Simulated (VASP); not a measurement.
Wanted: the native input for a VASP 6.6.1 run.

- Task: single point
- Functional: PBE
- Dispersion: D3(BJ)
- Potentials or basis: VASP PAW PBE potentials, release 64 (Te, Mo_sv)
- Cutoff: 520 eV
- k mesh: 9 × 9 × 1
- Occupations: gaussian, width 0.05 eV
- Spin: no spin polarisation
- Dipole correction: yes
- Further INCAR settings: ALGO = Normal; EDIFF = 1e-07; NBANDS = 35

The structure of Te2Mo lies in POSCAR:

```
Te2Mo
1.0
    3.5038816881      0.0000000000      0.0000000000
   -1.7519408440      3.0344505538      0.0000000000
    0.0000000000      0.0000000000     24.7677198395
Te Mo
4 2
Direct
    0.3333333333      0.6666666667      0.1816881017
    0.3333333333      0.6666666667      0.3284056818
    0.5000000000      1.3333333333      0.4749674171
    0.5000000000      1.3333333333      0.6216849972
    0.6666666667      0.3333333333      0.2550468917
    0.8333333333      1.0000000000      0.5483262072
```

This cell differs from its parent crystal: layers slid over each other.

The input as run:

INCAR

```
SYSTEM = Te2Mo
  PREC = Accurate
  ENCUT = 520
  EDIFF = 1E-7
  ISMEAR = 0
  SIGMA = 0.05
  LREAL = .FALSE.
  LASPH = .TRUE.
  NELM = 80
  ALGO = Normal
  ISIF = 2
  LWAVE = .FALSE.
  LCHARG = .FALSE.
  LDIPOL = .TRUE.
  IDIPOL = 3
  DIPOL = 0.5 0.5 0.402
  GGA = PE
  IVDW = 12
  NBANDS = 35
```

KPOINTS

```
regular mesh
0
G
  9 9 1
  0 0 0
```

Potentials or basis: VASP PAW PBE potentials, release 64 (Te, Mo_sv).

The run is started by

```bash
$ cat potpaw_PBE.64/Te/POTCAR potpaw_PBE.64/Mo_sv/POTCAR > POTCAR
$ mpirun -np 1 vasp_std > vasp.out
```

Results of the run:

| Item | Value |
| --- | --- |
| Largest force | 0.093 eV/Å |
| Band gap on the k mesh | 1.11 eV (least direct gap 1.15 eV) |
| Dispersion energy per atom | -0.460 eV |

Caveat: the cell differs from its parent crystal (layers slid over each other); spin-orbit coupling is left out, which moves the levels of the heavy elements.

Run time: 7.1 min on 1 thread of Intel(R) Xeon(R) 6975P-C (Granite Rapids), on a shared host, peak memory 0.57 GiB.
